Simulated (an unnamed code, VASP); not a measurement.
# Mg3O2 in VASP and in the unnamed code

```xyz
5
Lattice="2.8088 1.6217 4.2150 -2.8088 1.6217 4.2150 0.0000 -3.2433 4.2150" Properties=species:S:1:pos:R:3 pbc="T T T"
Mg    0.9997    1.6217    4.2150
Mg    0.9045   -1.6766    4.2150
Mg   -1.9043    0.0550    4.2150
O     0.0000    0.0000    8.4275
O     0.0000    0.0000    4.2176
```

Alike in both runs: functional PBE; k mesh 6 × 6 × 6; occupations gaussian, width 0.1 eV; no spin polarisation.

The unnamed code relaxed the structure, and its values are those at the end. VASP's run is a single point on that final structure, the one shown.

|  | VASP | unnamed code |
| --- | --- | --- |
| version | VASP 6.6.1 | unnamed code |
| potentials or method | VASP PAW PBE potentials, release 64 (Mg, O) | scalar-relativistic, plane waves, PAW |
| plane-wave cutoff (eV) | 520 | 420 |
| valence electrons in the cell | 18 | 42 |

```csv
,VASP,unnamed code,unnamed code less VASP
gap on the k mesh at the Fermi level (eV),1.51,1.49,-0.014
least direct gap on the mesh (eV),1.71,1.70,-0.010
pressure (GPa),-0.1,0.1,+0.12
```

VASP's potentials hold 18 valence electrons a cell and the unnamed code's 42, so a difference there can come from the potentials and not from the codes.

Run times:

|  | VASP | unnamed code |
| --- | --- | --- |
| wall time | not given | 49 s |
| run on | 1 core | 1 thread |
| processor | Intel Xeon 6975P-C (Granite Rapids) | Intel Xeon 6975P-C (Granite Rapids) |
| launch command | `mpirun -np 1 vasp_std > vasp.out` | `dft run input.yaml --threads 1 --pin off --max-ram 2560MiB --backend cpu --events-out ev --progress --plain --runs-dir out` |

Each time is that of a single run on a host shared with other jobs, which can slow it. The unnamed code's time covers its whole relaxation, of 15 steps. The unnamed code was a development build.
